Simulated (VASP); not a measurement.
# TaN (Fm-3m) in VASP: single point with PBEsol+U

Aim: the single point of TaN with PBEsol+U.

Everything below comes from runs of VASP 6.6.1. Logs are shortened: lines on timing, memory, paths and dates and some standing lists are left out, and cuts for length are marked.

### 1 The cell of the first run

It takes space group Fm-3m (No. 225, cubic). The conventional cell has a = 4.358 Å, b = 4.358 Å, c = 4.358 Å, α = 90.00°, β = 90.00°, γ = 90.00°. Ta (site symmetry m-3m) has 6 N at 2.18 Å within 2.9 Å. N (site symmetry m-3m) has 6 Ta at 2.18 Å within 2.9 Å.

### 2 Single point, PBEsol+U, non-collinear spin, zero start, spin-orbit coupling

Contents of INCAR:

```
SYSTEM = TaN
PREC     = Accurate       ! precision mode
ENCUT    = 520            ! plane-wave cutoff, eV
EDIFF    = 1E-6           ! SCF threshold, eV
ISMEAR   = 0              ! smearing method
SIGMA    = 0.05           ! smearing width, eV
LREAL    = .False.        ! projectors in reciprocal space
LASPH    = .True.         ! aspherical terms in the spheres
NELM     = 150            ! most SCF steps
ALGO     = Normal         ! electronic algorithm
ISIF     = 2              ! what is computed and relaxed
LWAVE    = .False.        ! write WAVECAR
LCHARG   = .False.        ! write CHGCAR
MAGMOM   = 0 0 0 0 0 0 0 0 0 0 0 0 ! initial moments
LORBIT   = 11             ! projections on sites
LSORBIT  = .True.         ! spin-orbit coupling
GGA_COMPAT= .False.      
LORBMOM  = .True.       
LMAXMIX  = 4              ! l up to which the mixer works
LDAU     = .True.         ! DFT+U
LDAUTYPE = 1            
LDAUL    = 2 -1           ! shell
LDAUU    = 4 0            ! U, eV
LDAUJ    = 0.9 0        
LDAUPRINT= 1            
GGA      = PS             ! functional
NBANDS   = 46             ! bands
```

Contents of KPOINTS:

```
Automatic mesh
0
Gamma
  7 7 7
  0 0 0
```

Contents of POSCAR:

```
TaN
1.0
    0.0000000000      2.1790013100      2.1790013100
    2.1790013100      0.0000000000      2.1790013100
    4.3580026200      4.3580026200      0.0000000000
Ta N
2 2
Direct
    0.5000000000      0.5000000000      0.2500000000
    0.5000000000      0.5000000000      0.7500000000
    0.0000000000      0.0000000000      0.0000000000
    0.0000000000      0.0000000000      0.5000000000
```

Potentials or basis: VASP PAW PBE potentials, release 64 (Ta_pv, N).

Started as:

```bash
cat potpaw_PBE.64/Ta_pv/POTCAR potpaw_PBE.64/N/POTCAR > POTCAR
mpirun -np 1 vasp_ncl > vasp.out
```

OUTCAR:

```text
SYSTEM = TaN
   PREC = Accurate
   ENCUT = 520
   EDIFF = 1E-6
   ISMEAR = 0
   LREAL = .False.
   LASPH = .True.
   NELM = 150
   ISIF = 2
   LORBIT = 11
   LSORBIT = .True.
   GGA = PS

 ion  position               nearest neighbor table
   1  0.500  0.500  0.250-   3 2.18   3 2.18   4 2.18   3 2.18   4 2.18   4 2.18   2 3.08   2 3.08
                             2 3.08   2 3.08   2 3.08   2 3.08
   2  0.500  0.500  0.750-   4 2.18   3 2.18   4 2.18   3 2.18   4 2.18   3 2.18   1 3.08   1 3.08
                             1 3.08   1 3.08   1 3.08   1 3.08
   3  0.000  0.000  0.000-   2 2.18   1 2.18   2 2.18   1 2.18   2 2.18   1 2.18
   4  0.000  0.000  0.500-   1 2.18   1 2.18   2 2.18   1 2.18   2 2.18   2 2.18

  LATTYP: Found a trigonal (rhomboedric) cell.
 ALAT       =     5.3374413584
 COS(alpha) =     0.8333333333

  Lattice vectors:

 A1 = (   4.3580026200,   2.1790013100,  -2.1790013100)
 A2 = (   2.1790013100,   2.1790013100,  -4.3580026200)
 A3 = (   2.1790013100,   4.3580026200,  -2.1790013100)

Analysis of symmetry for initial positions (statically):
=====================================================================
 Subroutine PRICEL returns following result:

  LATTYP: Found a face centered cubic cell.
 ALAT       =     4.3580026200
[... 12 lines left out ...]
 Subroutine GETGRP returns: Found 12 space group operations
 (whereof 12 operations were pure point group operations)
 out of a pool of 12 trial point group operations.

The static configuration has the point symmetry D_3d.

Analysis of symmetry for dynamics (positions and initial velocities):
=====================================================================
 Subroutine PRICEL returns following result:

  LATTYP: Found a face centered cubic cell.
 ALAT       =     4.3580026200
[... 12 lines left out ...]
 Subroutine GETGRP returns: Found 12 space group operations
 (whereof 12 operations were pure point group operations)
 out of a pool of 12 trial point group operations.

The dynamic configuration has the point symmetry D_3d.

Analysis of structural, dynamic, and magnetic symmetry:
=====================================================================
 Subroutine PRICEL returns following result:

  LATTYP: Found a face centered cubic cell.
 ALAT       =     4.3580026200
[... 12 lines left out ...]
 Subroutine GETGRP returns: Found 12 space group operations
 (whereof 12 operations were pure point group operations)
 out of a pool of 12 trial point group operations.

The overall configuration has the point symmetry D_3d.

 Subroutine INISYM returns: Found 12 space group operations
 (whereof 12 operations are pure point group operations),
 and found     2 'primitive' translations

[... 1417 lines left out ...]
  ---------------------------------------------------
  free  energy   TOTEN  =       -42.0098691661 eV

  energy  without entropy=      -42.0082368805  energy(sigma->0) =      -42.00905302

 orbital moment (x)

 # of ion     p       d       tot
 ----------------------------------------
  1         0.000  -0.000  -0.000
  2         0.000  -0.000  -0.000
  3        -0.000   0.000  -0.000
  4        -0.000   0.000  -0.000
 ----------------------------------------
           -0.000  -0.000  -0.000

 orbital moment (y)

 # of ion     p       d       tot
 ----------------------------------------
  1         0.000  -0.000  -0.000
  2         0.000  -0.000  -0.000
  3         0.000   0.000   0.000
  4         0.000   0.000   0.000
 ----------------------------------------
            0.000  -0.000   0.000

 orbital moment (z)

 # of ion     p       d       tot
 ----------------------------------------
  1         0.000   0.000   0.000
  2         0.000   0.000   0.000
  3         0.000   0.000   0.000
  4        -0.000   0.000  -0.000
 ----------------------------------------
            0.000   0.000   0.000

 Spin-Orbit-Coupling matrix elements

 Ion:    1  E_soc:     -1.3472495
 l=   1
     0.0000000    -0.2021475    -0.2021475
    -0.2021475     0.0000000    -0.2021475
    -0.2021475    -0.2021475     0.0000000
 l=   2
     0.0000000    -0.0075335     0.0000000    -0.0075335    -0.0148606
    -0.0075335     0.0000000    -0.0111454    -0.0075335    -0.0037151
     0.0000000    -0.0111454     0.0000000    -0.0111454     0.0000000
    -0.0075335    -0.0075335    -0.0111454     0.0000000    -0.0037151
    -0.0148606    -0.0037151     0.0000000    -0.0037151     0.0000000
 l=   3
     0.0000000     0.0000000     0.0000000     0.0000000     0.0000000     0.0000000     0.0000000
     0.0000000     0.0000000     0.0000000     0.0000000     0.0000000     0.0000000     0.0000000
     0.0000000     0.0000000     0.0000000     0.0000000     0.0000000     0.0000000     0.0000000
     0.0000000     0.0000000     0.0000000     0.0000000     0.0000000     0.0000000     0.0000000
[... 49 lines left out ...]
 l=   2
     0.0000000     0.0000000     0.0000000     0.0000000     0.0000000
     0.0000000     0.0000000     0.0000000     0.0000000     0.0000000
     0.0000000     0.0000000     0.0000000     0.0000000     0.0000000
     0.0000000     0.0000000     0.0000000     0.0000000     0.0000000
     0.0000000     0.0000000     0.0000000     0.0000000     0.0000000
 l=   3
     0.0000000     0.0000000     0.0000000     0.0000000     0.0000000     0.0000000     0.0000000
     0.0000000     0.0000000     0.0000000     0.0000000     0.0000000     0.0000000     0.0000000
     0.0000000     0.0000000     0.0000000     0.0000000     0.0000000     0.0000000     0.0000000
     0.0000000     0.0000000     0.0000000     0.0000000     0.0000000     0.0000000     0.0000000
     0.0000000     0.0000000     0.0000000     0.0000000     0.0000000     0.0000000     0.0000000
     0.0000000     0.0000000     0.0000000     0.0000000     0.0000000     0.0000000     0.0000000
     0.0000000     0.0000000     0.0000000     0.0000000     0.0000000     0.0000000     0.0000000

 total charge

# of ion       s       p       d       tot
------------------------------------------
    1        0.291   6.250   2.396   8.937
    2        0.291   6.250   2.396   8.937
    3        1.224   2.569   0.000   3.793
    4        1.224   2.569   0.000   3.793
--------------------------------------------------
tot          3.031  17.638   4.791  25.460

 magnetization (x)

# of ion       s       p       d       tot
------------------------------------------
    1       -0.000  -0.000   0.000   0.000
    2       -0.000  -0.000   0.000   0.000
    3       -0.000   0.000   0.000   0.000
    4       -0.000  -0.000   0.000  -0.000
--------------------------------------------------
tot         -0.000  -0.000   0.000   0.000

 magnetization (y)

# of ion       s       p       d       tot
------------------------------------------
    1        0.000   0.000   0.000   0.000
    2       -0.000   0.000   0.000  -0.000
    3       -0.000   0.000   0.000   0.000
    4       -0.000  -0.000   0.000  -0.000
--------------------------------------------------
tot         -0.000   0.000   0.000  -0.000

 magnetization (z)

# of ion       s       p       d       tot
------------------------------------------
    1        0.000   0.000   0.000   0.000
    2        0.000   0.000   0.000   0.000
    3       -0.000   0.000   0.000   0.000
    4       -0.000   0.000   0.000   0.000
--------------------------------------------------
tot          0.000   0.000   0.000   0.000
```

OSZICAR:

```text
N       E                     dE             d eps       ncg     rms          rms(c)
DAV:   1     0.312357590979E+03    0.31236E+03   -0.17098E+04  4048   0.149E+03
DAV:   2    -0.243891858698E+02   -0.33675E+03   -0.32042E+03  4406   0.454E+02
DAV:   3    -0.478302606876E+02   -0.23441E+02   -0.22707E+02  4936   0.114E+02
DAV:   4    -0.483916018971E+02   -0.56134E+00   -0.55257E+00  5218   0.163E+01
DAV:   5    -0.484028014885E+02   -0.11200E-01   -0.11176E-01  4954   0.186E+00    0.364E+01
DAV:   6    -0.422326659399E+02    0.61701E+01   -0.24750E+01  4912   0.352E+01    0.158E+01
DAV:   7    -0.420744205264E+02    0.15825E+00   -0.10306E+00  4716   0.714E+00    0.832E+00
DAV:   8    -0.420178436930E+02    0.56577E-01   -0.24393E-01  4562   0.328E+00    0.956E-01
DAV:   9    -0.420103021627E+02    0.75415E-02   -0.20177E-02  4972   0.864E-01    0.296E-01
DAV:  10    -0.420099842399E+02    0.31792E-03   -0.32839E-03  4876   0.387E-01    0.168E-01
DAV:  11    -0.420098900146E+02    0.94225E-04   -0.10593E-03  5046   0.289E-01    0.315E-02
DAV:  12    -0.420098695022E+02    0.20512E-04   -0.97155E-05  4832   0.745E-02    0.108E-02
DAV:  13    -0.420098691661E+02    0.33615E-06   -0.80334E-06  4762   0.199E-02
   1 F= -.42009869E+02 E0= -.42009053E+02  d E =-.163229E-02  mag=     0.0000    -0.0000     0.0000
```

Wall time 4.6 min (1 thread of AMD EPYC (Zen 3), shared host); peak memory 0.32 GiB.

Results:

| Quantity | Value |
| --- | --- |
| Free energy | -42.0099 eV |
| Pressure | 16.4 GPa |
| Net moment | 0.00 μB per cell |
| Valence electrons inside the program's atomic spheres | Ta 8.94; N 3.79 |

Moments on the atoms (μB; x, y, z):
```
Ta  0.00 0.00 0.00
Ta  0.00 0.00 0.00
N   0.00 0.00 0.00
N   0.00 0.00 0.00
```

Caveat: the cell stands under pressure; the PAW data sets were made with another functional, which shifts forces and pressure a little. The state reached can hang on the start; a lower one may exist.
